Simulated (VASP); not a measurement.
# InAs in VASP: notebook

The runs below take InAs through single point, with PBE+D3(BJ).

Everything below comes from runs of VASP 6.6.1. Logs are shortened: lines on timing, memory, paths and dates and some standing lists are left out, and cuts for length are marked.

## (1) The cell of the first run

The cell holds a slab with vacuum, 2 atoms: a = 4.335 Å, b = 4.335 Å, c = 18.670 Å, α = 90.00°, β = 90.00°, γ = 120.00°.

## (2) Single point, PBE+D3(BJ)

The input, INCAR:

```
ALGO = Normal
DIPOL = 0.5 0.5 0.232
EDIFF = 1E-6
ENCUT = 400
GGA = PE
GGA_COMPAT = False
IDIPOL = 3
ISIF = 2
ISMEAR = 0
IVDW = 12
LASPH = True
LCHARG = False
LDIPOL = True
LREAL = False
LWAVE = False
NBANDS = 16
NELM = 120
NELMDL = -8
PREC = Accurate
SIGMA = 0.05
```

The input, KPOINTS:

```
k-points
0
Gamma
  6 6 1
```

The input, POSCAR:

```
InAs
1.0
    4.3353549857      0.0000000000      0.0000000000
   -2.1676774929      3.7545275520      0.0000000000
    0.0000000000      0.0000000000     18.6695325716
In As
1 1
Direct
    0.3333333333      0.6666666667      0.2501151303
    0.6666666667      0.3333333333      0.2142528199
```

Potentials or basis: VASP PAW PBE potentials, release 64 (In_d, As).

On the command line:

```sh
$ cat potpaw_PBE.64/In_d/POTCAR potpaw_PBE.64/As/POTCAR > POTCAR
$ mpirun -np 1 vasp_std > vasp.out
```

OUTCAR:

```text
EDIFF = 1E-6
   ENCUT = 400
   GGA = PE
   ISIF = 2
   ISMEAR = 0
   IVDW = 12
   LASPH = True
   LREAL = False
   NELM = 120
   NELMDL = -8
   PREC = Accurate
 IVDW          = 12

 ion  position               nearest neighbor table
   1  0.333  0.667  0.250-   2 2.59   2 2.59   2 2.59
   2  0.667  0.333  0.214-   1 2.59   1 2.59   1 2.59

  LATTYP: Found a hexagonal cell.
 ALAT       =     4.3353549857
 C/A-ratio  =     4.3063446092

  Lattice vectors:

 A1 = (   4.3353549857,   0.0000000000,   0.0000000000)
 A2 = (  -2.1676774929,   3.7545275520,   0.0000000000)
 A3 = (   0.0000000000,   0.0000000000,  18.6695325716)

Analysis of symmetry for initial positions (statically):
=====================================================================
 Subroutine PRICEL returns:
 Original cell was already a primitive cell.

 Routine SETGRP: Setting up the symmetry group for a
 hexagonal supercell.

 Subroutine GETGRP returns: Found  6 space group operations
 (whereof  6 operations were pure point group operations)
 out of a pool of 24 trial point group operations.

The static configuration has the point symmetry C_3v.

Analysis of symmetry for dynamics (positions and initial velocities):
=====================================================================
 Subroutine PRICEL returns:
 Original cell was already a primitive cell.

 Routine SETGRP: Setting up the symmetry group for a
 hexagonal supercell.

 Subroutine GETGRP returns: Found  6 space group operations
 (whereof  6 operations were pure point group operations)
 out of a pool of 24 trial point group operations.

The dynamic configuration has the point symmetry C_3v.

 Subroutine INISYM returns: Found  6 space group operations
 (whereof  6 operations are pure point group operations),
 and found     1 'primitive' translations

----------------------------------------------------------------------------------------

                                     Primitive cell

  volume of cell :     303.8879

  direct lattice vectors                    reciprocal lattice vectors
     4.335354986  0.000000000  0.000000000     0.230661619  0.133172548  0.000000000
    -2.167677493  3.754527552  0.000000000     0.000000000  0.266345096  0.000000000
     0.000000000  0.000000000 18.669532572     0.000000000  0.000000000  0.053563205

  length of vectors
     4.335354986  4.335354986 18.669532572     0.266345096  0.266345096  0.053563205

  position of ions in fractional coordinates (direct lattice)
     0.333333333  0.666666667  0.250115130
     0.666666667  0.333333333  0.214252820

  ion indices of the primitive-cell ions
   primitive index   ion index
                 1           1
                 2           2

----------------------------------------------------------------------------------------

 KPOINTS: k-points

Automatic generation of k-mesh.
 Grid dimensions read from file:
 generate k-points for:    6    6    1

 Generating k-lattice:

  Cartesian coordinates                     Fractional coordinates (reciprocal lattice)
     0.038443603  0.022195425  0.000000000     0.166666667  0.000000000  0.000000000
     0.000000000  0.044390849  0.000000000     0.000000000  0.166666667  0.000000000
     0.000000000  0.000000000  0.053563205     0.000000000  0.000000000  1.000000000

  Length of vectors
     0.044390849  0.044390849  0.053563205

  Shift w.r.t. Gamma in fractional coordinates (k-lattice)
     0.000000000  0.000000000  0.000000000

 Subroutine IBZKPT returns following result:
 ===========================================

 Found      7 irreducible k-points:

 Following reciprocal coordinates:
            Coordinates               Weight
  0.000000  0.000000  0.000000      1.000000
  0.166667  0.000000  0.000000      6.000000
  0.333333  0.000000  0.000000      6.000000
  0.500000  0.000000  0.000000      3.000000
  0.166667  0.166667  0.000000      6.000000
  0.333333  0.166667  0.000000     12.000000
  0.333333  0.333333  0.000000      2.000000
   k-points           NKPTS =      7   k-points in BZ     NKDIM =      7   number of bands    NBANDS=     16
   number of dos      NEDOS =    301   number of ions     NIONS =      2
   total plane-waves  NPLWV =  98784
   dimension x,y,z NGX =    28 NGY =   28 NGZ =  126
   dimension x,y,z NGXF=    56 NGYF=   56 NGZF=  252
   ions per type =               1   1
   NGX,Y,Z   is equivalent  to a cutoff of  10.74, 10.74, 11.22 a.u.
   NGXF,Y,Z  is equivalent  to a cutoff of  21.47, 21.47, 22.44 a.u.
 SYSTEM =  unknown system
   PREC   = accura    normal or accurate (medium, high low for compatibility)
   ISTART =      0    job   : 0-new  1-cont  2-samecut
   ICHARG =      2    charge: 1-file 2-atom 10-const
   ISPIN  =      1    spin polarized calculation?
   LNONCOLLINEAR =      F non collinear calculations
   LSORBIT =      F    spin-orbit coupling
   LASPH  =      T    aspherical Exc in radial PAW
   ENCUT  =  400.0 eV  29.40 Ry    5.42 a.u.   7.07  7.07 30.45*2*pi/ulx,y,z
   NELM   =    120;   NELMIN=  2; NELMDL= -8     # of ELM steps
   EDIFF  = 0.1E-05   stopping-criterion for ELM
   LREAL  =      F    real-space projection
   EDIFFG = 0.1E-04   stopping-criterion for IOM
   NSW    =      0    number of steps for IOM
   IBRION =     -1    ionic relax: 0-MD 1-quasi-New 2-CG
   NFREE  =      0    steps in history (QN), initial steepest desc. (CG)
   ISIF   =      2    stress and relaxation
   ISYM   =      2    0-nonsym 1-usesym 2-fastsym
   POTIM  = 0.5000    time-step for ionic-motion
   TEBEG  =    0.0;   TEEND  =   0.0 temperature during run
   PSTRESS=    0.0 pullay stress
   NELECT =      18.0000    total number of electrons
   NUPDOWN=      -1.0000    fix difference up-down
   EMIN   =  10.00;   EMAX   =-10.00  energy-range for DOS
   EFERMI =   0.00;   METHOD = LEGACY
   ISMEAR =     0;   SIGMA  =   0.05  broadening in eV -4-tet -1-fermi 0-gaus
   EFERMI_NEDOS =   21; number of points for ismear=-14 and -15
   IALGO  =     38    algorithm
   IMIX   =      4    mixing-type and parameters
     AMIX     =   0.40;   BMIX     =  1.00
     AMIX_MAG =   1.60;   BMIX_MAG =  1.00
  volume/ion in A,a.u.               =     151.94      1025.37
  Fermi-wavevector in a.u.,A,eV,Ry     =   0.638157  1.205943  5.540904  0.407245
  Thomas-Fermi vector in A             =   1.703405
   LORBIT       =      0    0 simple, 1 ext, 2 COOP (PROOUT), +10 PAW based schemes
   GGA     = PE    functional components
   LHFCALC =     F    Hartree Fock is set to
   AEXX    =    0.0000 exact exchange contribution
   IVDW    =    12    specifies the selected vdW correction
   LEPSILON=     F    determine dielectric tensor
   LRPA    =     F    only Hartree local field effects (RPA)
 non-spin polarized calculation
 Gauss-broadening in eV      SIGMA  =   0.05
  energy-cutoff  :      400.00
  volume of cell :      303.89
 maximum number of plane-waves:      5540
   NGX = 15   NGY = 15   NGZ = 61

 number of electron      17.9999995 magnetization

 dipolmoment           0.000000      0.000000     -0.085602 electrons x Angstroem

 Free energy of the ion-electron system (eV)
  ---------------------------------------------------
  ext. energy  EPLUGINS =         0.00000000
  ---------------------------------------------------
  free energy    TOTEN  =        -6.90367805 eV

  energy without entropy =       -6.90367805  energy(sigma->0) =       -6.90367805

 E-fermi :  -3.1139     XC(G=0):  -2.3575

 val. band max:       -3.3495096160   @ k =   0.0000   0.0000   0.0000
 cond. band min:      -2.5026276596   @ k =   0.0000   0.0000   0.0000
 fundamental gap:      0.8468819564
 Fermi energy:        -3.1138787795

 k-point     1 :       0.0000    0.0000    0.0000
  band No.  band energies     occupation
      1     -17.4389      2.00000
      2     -17.3242      2.00000
      3     -17.3242      2.00000
      4     -17.2382      2.00000
      5     -17.2382      2.00000
      6     -13.7491      2.00000
      7      -5.6367      2.00000
      8      -3.3495      2.00000
      9      -3.3495      2.00000
     10      -2.5026      0.00000
     11      -0.1680      0.00000
     12       1.4405      0.00000
     13       1.6405      0.00000
     14       1.6405      0.00000
     15       1.7374      0.00000
     16       2.4642      0.00000

 k-point     2 :       0.1667    0.0000    0.0000
  band No.  band energies     occupation
      1     -17.4345      2.00000
      2     -17.3336      2.00000
      3     -17.3196      2.00000
      4     -17.2425      2.00000
      5     -17.2295      2.00000
      6     -13.5403      2.00000
      7      -6.0527      2.00000
      8      -4.4985      2.00000
      9      -3.7384      2.00000
     10      -1.2668      0.00000
     11       0.0414      0.00000
     12       1.3098      0.00000
     13       1.7352      0.00000
     14       2.0429      0.00000
     15       2.4289      0.00000
     16       2.5377      0.00000

 k-point     3 :       0.3333    0.0000    0.0000
  band No.  band energies     occupation
      1     -17.4376      2.00000
      2     -17.3410      2.00000
      3     -17.3140      2.00000
      4     -17.2502      2.00000
      5     -17.2081      2.00000
      6     -13.0210      2.00000
      7      -7.5745      2.00000
      8      -4.3386      2.00000
      9      -4.2402      2.00000
     10      -1.2580      0.00000
     11      -0.3140      0.00000
     12       1.7816      0.00000
     13       2.6290      0.00000
     14       2.9470      0.00000
     15       3.6016      0.00000
     16       3.7913      0.00000

 k-point     4 :       0.5000    0.0000    0.0000
  band No.  band energies     occupation
      1     -17.4450      2.00000
      2     -17.3394      2.00000
      3     -17.3124      2.00000
      4     -17.2536      2.00000
      5     -17.1960      2.00000
      6     -12.6721      2.00000
      7      -8.3629      2.00000
      8      -4.5866      2.00000
      9      -3.8180      2.00000
     10      -1.6500      0.00000
     11      -0.6167      0.00000
     12       2.4056      0.00000
     13       3.2536      0.00000
     14       3.9419      0.00000
     15       4.1170      0.00000
     16       4.1944      0.00000

 k-point     5 :       0.1667    0.1667    0.0000
  band No.  band energies     occupation
      1     -17.4327      2.00000
      2     -17.3419      2.00000
      3     -17.3158      2.00000
      4     -17.2472      2.00000
      5     -17.2159      2.00000
      6     -13.1695      2.00000
      7      -7.0986      2.00000
      8      -4.5784      2.00000
      9      -4.3310      2.00000
     10      -0.8577      0.00000
     11       0.6150      0.00000
     12       1.1534      0.00000
     13       2.0601      0.00000
     14       2.5151      0.00000
     15       2.8085      0.00000
     16       3.4342      0.00000

 k-point     6 :       0.3333    0.1667    0.0000
  band No.  band energies     occupation
      1     -17.4368      2.00000
      2     -17.3418      2.00000
      3     -17.3153      2.00000
      4     -17.2508      2.00000
      5     -17.2026      2.00000
      6     -12.6837      2.00000
      7      -8.1677      2.00000
      8      -5.2933      2.00000
      9      -3.7335      2.00000
     10      -1.3749      0.00000
     11       0.5745      0.00000
     12       2.2253      0.00000
     13       2.6513      0.00000
     14       3.4082      0.00000
     15       3.8322      0.00000
     16       3.9725      0.00000

 k-point     7 :       0.3333    0.3333    0.0000
  band No.  band energies     occupation
      1     -17.4322      2.00000
      2     -17.3422      2.00000
      3     -17.3177      2.00000
      4     -17.2490      2.00000
      5     -17.2048      2.00000
      6     -12.4889      2.00000
      7      -8.3675      2.00000
      8      -5.9247      2.00000
      9      -3.3951      2.00000
     10      -1.5813      0.00000
     11       1.7241      0.00000
     12       2.3876      0.00000
     13       2.8520      0.00000
     14       3.9436      0.00000
     15       4.0237      0.00000
     16       4.2175      0.00000

------------------------ aborting loop because EDIFF is reached ----------------------------------------

 vacuum level on the upper side and lower side of the slab       (xc-potential included)        -0.632         0.261

 Edisp (eV)   -0.26699

 E8    (eV) :    -0.1314

  FORCE on cell =-STRESS in cart. coord.  units (eV):
  Direction    XX          YY          ZZ          XY          YZ          ZX
  --------------------------------------------------------------------------------------
  -------------------------------------------------------------------------------------
  Total       0.02212     0.02212    -0.00898    -0.00000    -0.00000     0.00000
  in kB       0.11660     0.11660    -0.04733    -0.00000    -0.00000     0.00000
  external pressure =        0.06 kB  Pullay stress =        0.00 kB

 VOLUME and BASIS-vectors are now :
 -----------------------------------------------------------------------------
  energy-cutoff  :      400.00
  volume of cell :      303.89
      direct lattice vectors                 reciprocal lattice vectors
     4.335354986  0.000000000  0.000000000     0.230661619  0.133172548  0.000000000
    -2.167677493  3.754527552  0.000000000     0.000000000  0.266345096  0.000000000
     0.000000000  0.000000000 18.669532572     0.000000000  0.000000000  0.053563205

 POSITION                                       TOTAL-FORCE (eV/Angst)
 -----------------------------------------------------------------------------------
     -0.00000      2.50302      4.66953         0.000000     -0.000000      0.014639
      2.16768      1.25151      4.00000        -0.000000      0.000000     -0.014639
 -----------------------------------------------------------------------------------
    total drift:                               -0.000000      0.000000      0.000097

  FREE ENERGIE OF THE ION-ELECTRON SYSTEM (eV)
  ---------------------------------------------------
  free  energy   TOTEN  =        -7.1706727238 eV

  energy  without entropy=       -7.1706727238  energy(sigma->0) =       -7.17067272

 vacuum level on the upper side and lower side of the slab         1.148         2.010
```

Run time: 67 s. Hardware: 1 thread of Intel Xeon 8481C, shared host; peak memory 0.3 GiB.

What came out:

| Property | Result |
| --- | --- |
| Free energy | -7.1707 eV |
| Largest force | 0.015 eV/Å |
| Band gap on the k mesh | 0.85 eV |
| Dispersion energy per atom | -0.133 eV |

Forces on the atoms (eV/Å):
```
In   0.000  0.000  0.015
As   0.000  0.000 -0.015
```

Caveat: spin-orbit coupling is left out, which moves the levels of the heavy elements.

## (3) Single point, PBE+D3(BJ)

This run uses another cell than the first one.

The input, INCAR:

```
PREC     = Accurate       # precision mode
ENCUT    = 400            # plane-wave cutoff, eV
EDIFF    = 1E-6           # SCF threshold, eV
ISMEAR   = 0              # smearing method
SIGMA    = 0.1            # smearing width, eV
LREAL    = F              # projectors in reciprocal space
LASPH    = T              # aspherical terms in the spheres
NELM     = 120            # most SCF steps
ALGO     = Normal         # electronic algorithm
ISIF     = 2              # what is computed and relaxed
LWAVE    = F              # write WAVECAR
LCHARG   = F              # write CHGCAR
LDIPOL   = T            
IDIPOL   = 3            
DIPOL    = 0.5 0.5 0.500
GGA      = PE             # functional
IVDW     = 12             # dispersion correction
NBANDS   = 16             # bands
GGA_COMPAT= F            
NELMDL   = -8
```

The input, KPOINTS:

```
Automatic mesh
0
Gamma
  6 6 1
```

The input, POSCAR:

```
InAs
1.0
    4.4293168774      0.0000000000      0.0000000000
   -2.2146584387      3.8359009372      0.0000000000
    0.0000000000      0.0000000000     28.0000000000
In As
1 1
Direct
    0.3333333333      0.6666666667      0.5093214286
    0.6666666667      0.3333333333      0.4906785714
```

Potentials or basis: VASP PAW PBE potentials, release 64 (In_d, As).

On the command line:

```sh
$ cat potpaw_PBE.64/In_d/POTCAR potpaw_PBE.64/As/POTCAR > POTCAR
$ mpirun -np 1 vasp_std > vasp.out
```

Run time: 87 s. Hardware: 1 thread of Intel Xeon 8481C, shared host; peak memory 0.45 GiB.

Results (log left out):

* Free energy: -7.1364 eV
* Largest force: 0.188 eV/Å
* Band gap on the k mesh: 0.23 eV (least direct gap 0.52 eV)
* Dispersion energy per atom: -0.127 eV

Forces in eV/Å, atoms in the order of the input:
```
In   0.000  0.000  0.188
As   0.000  0.000 -0.188
```

Levels at points of the mesh, in eV from the valence-band top:
```tsv
k point	band 7	band 8	band 9	band 10	band 11	band 12
(0.00, 0.00, 0.00)	-2.07	-0.29	-0.29	0.23	3.44	4.69
(0.50, 0.00, 0.00)	-5.11	-1.47	-0.37	1.68	2.50	5.89
```

Caveat: semilocal functionals underestimate gaps, and a narrow one can read as zero; spin-orbit coupling is left out, which moves the levels of the heavy elements.
